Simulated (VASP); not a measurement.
Here is a VASP 6.6.1 calculation.

Contents of INCAR:

```
SYSTEM = Zn8Se7S
PREC = Accurate
ENCUT = 500
EDIFF = 1E-6
ISMEAR = -1
SIGMA = 0.05
LREAL = Auto
LASPH = .True.
NELM = 120
ALGO = Normal
ISIF = 2
LWAVE = .False.
LCHARG = .False.
GGA = PS
NBANDS = 326
ISYM = -1
GGA_COMPAT = .False.
```

KPOINTS

```
explicit points
1
Reciprocal
  0.25000000   0.25000000   0.25000000 1
```

The input POSCAR:

```
Zn8Se7S
1.0
   11.1971577658      0.0000000000      0.0000000000
    0.0000000000     11.1971577658      0.0000000000
    0.0000000000      0.0000000000     11.1971577658
Zn Se S
32 28 4
Direct
    0.0000940000      0.0009990000      0.9992590000
    0.9957330000      0.9959810000      0.5036830000
    0.9957200000      0.4966210000      0.0042320000
    0.9953480000      0.4955420000      0.5046650000
    0.4967400000      0.9957930000      0.0045490000
    0.5011570000      0.0007010000      0.5001920000
    0.5011830000      0.5000830000      0.9995760000
    0.5015150000      0.5011410000      0.4991040000
    0.2491270000      0.2500030000      0.9995600000
    0.2487330000      0.2488660000      0.4991420000
    0.2534160000      0.7542780000      0.0044090000
    0.2491380000      0.7493390000      0.5001480000
    0.7544120000      0.2534040000      0.0041790000
    0.7548770000      0.2543780000      0.5045540000
    0.7501720000      0.7491380000      0.9993110000
    0.7543830000      0.7539850000      0.5036380000
    0.2534360000      0.9958150000      0.2459730000
    0.2490870000      0.0007880000      0.7502050000
    0.2490940000      0.4999940000      0.2508980000
    0.2486640000      0.5012110000      0.7514180000
    0.7501830000      0.0009280000      0.2511270000
    0.7545280000      0.9960090000      0.7468240000
    0.7544690000      0.4966120000      0.2461910000
    0.7549980000      0.4956060000      0.7457100000
    0.9957770000      0.2534200000      0.2461650000
    0.9953930000      0.2544710000      0.7458240000
    0.0000810000      0.7490420000      0.2512130000
    0.9958020000      0.7540680000      0.7468710000
    0.5011730000      0.2499850000      0.2509790000
    0.5015460000      0.2489550000      0.7513630000
    0.4968270000      0.7543380000      0.2459400000
    0.5011950000      0.7494110000      0.7502640000
    0.1246720000      0.1248130000      0.1256450000
    0.1218530000      0.1247910000      0.6249520000
    0.1246480000      0.6247620000      0.1244260000
    0.1218750000      0.6247640000      0.6250250000
    0.6252740000      0.1247800000      0.1244150000
    0.6279180000      0.1247340000      0.6251160000
    0.6253490000      0.6247770000      0.1256260000
    0.6278790000      0.6246870000      0.6250490000
    0.3750110000      0.3747970000      0.1250080000
    0.3748680000      0.3748050000      0.6250440000
    0.3748940000      0.8747610000      0.6250270000
    0.8750320000      0.8747620000      0.1250280000
    0.3746120000      0.1234100000      0.3736860000
    0.3752460000      0.1234040000      0.8763940000
    0.3752490000      0.6261560000      0.3735890000
    0.3747120000      0.6261390000      0.8763490000
    0.8753330000      0.1260800000      0.3763380000
    0.8746140000      0.1261080000      0.8736580000
    0.8746320000      0.6233890000      0.3764570000
    0.8751940000      0.6234200000      0.8736970000
    0.1219650000      0.3746840000      0.3751140000
    0.1219070000      0.3747790000      0.8750450000
    0.1246250000      0.8753940000      0.3750640000
    0.1246330000      0.8742010000      0.8749780000
    0.6279760000      0.3748540000      0.3750210000
    0.6279900000      0.3747940000      0.8749890000
    0.6252630000      0.8741600000      0.3750250000
    0.6252590000      0.8754140000      0.8750560000
    0.3749610000      0.8747350000      0.1250100000
    0.8750080000      0.3747510000      0.1250580000
    0.8748510000      0.3745890000      0.6250000000
    0.8748230000      0.8746280000      0.6250060000
```

Potentials or basis: VASP PAW PBE potentials, release 64 (Zn, Se, S).

Run with:

```bash
$ cat potpaw_PBE.64/Zn/POTCAR potpaw_PBE.64/Se/POTCAR potpaw_PBE.64/S/POTCAR > POTCAR
$ mpirun -np 1 vasp_std > vasp.out
```

**Question.** Predict the band gap on the k mesh.

**Answer.** 2.44 eV.

**Question.** What does it give for the largest force?

**Answer.** 0.017 eV/Å.

**Question.** Estimate the pressure.

**Answer.** 0.2 GPa.

Forces in eV/Å, atoms in the order of the input:
```
Zn   0.005 -0.003  0.006
Zn   0.000 -0.009  0.005
Zn   0.006  0.001  0.007
Zn   0.000 -0.008  0.010
Zn   0.007 -0.004  0.003
Zn  -0.001 -0.002  0.004
Zn   0.002 -0.002  0.001
Zn  -0.002 -0.002  0.003
Zn   0.009  0.000  0.003
Zn   0.005  0.002  0.005
Zn   0.011  0.001  0.008
Zn   0.005 -0.001  0.004
Zn   0.011  0.007  0.010
Zn   0.005  0.000  0.010
Zn   0.003  0.002  0.003
Zn   0.004 -0.001  0.007
Zn   0.008 -0.008  0.000
Zn   0.008 -0.003  0.001
Zn   0.007 -0.002  0.004
Zn   0.004 -0.002  0.000
Zn   0.004 -0.002  0.002
Zn   0.002 -0.008  0.002
Zn   0.010  0.000  0.001
Zn   0.003 -0.008  0.001
Zn   0.007  0.003  0.004
Zn  -0.001  0.001 -0.001
Zn   0.005  0.000  0.001
Zn   0.000 -0.002  0.001
Zn   0.000  0.000 -0.001
Zn   0.000  0.000  0.001
Zn   0.005 -0.002  0.000
Zn  -0.001  0.000  0.000
Se  -0.006  0.000 -0.005
Se  -0.004  0.003 -0.002
Se  -0.008 -0.001 -0.004
Se  -0.004  0.003 -0.003
Se  -0.006 -0.002 -0.001
Se   0.002  0.004 -0.006
Se  -0.008  0.003 -0.001
Se   0.004  0.003 -0.004
Se  -0.006 -0.003 -0.001
Se  -0.001 -0.003  0.000
Se  -0.002  0.000 -0.001
Se  -0.004 -0.002 -0.002
Se  -0.003  0.000 -0.005
Se  -0.005  0.002 -0.002
Se  -0.002 -0.001 -0.002
Se  -0.005  0.002  0.002
Se  -0.004  0.001 -0.002
Se  -0.003  0.003 -0.003
Se  -0.006 -0.001 -0.006
Se  -0.001  0.003 -0.005
Se  -0.010  0.000 -0.007
Se  -0.006  0.003 -0.002
Se  -0.004  0.003 -0.003
Se  -0.005  0.004 -0.002
Se  -0.002  0.000 -0.001
Se  -0.001  0.004 -0.004
Se  -0.004  0.002 -0.005
Se  -0.001  0.004 -0.002
S   -0.014  0.006 -0.003
S   -0.014 -0.003 -0.010
S    0.001  0.006 -0.007
S    0.002  0.009 -0.006
```

Caveat: the PAW data sets were made with another functional, which shifts forces and pressure a little; a shifted mesh leaves out Γ, where band edges can lie. A k mesh can miss the band edges.

The PBEsol single point behind this (64 atoms in its input) took 27 min (wall time) on one MPI rank of Intel Xeon 8259CL. The host was shared with other jobs.
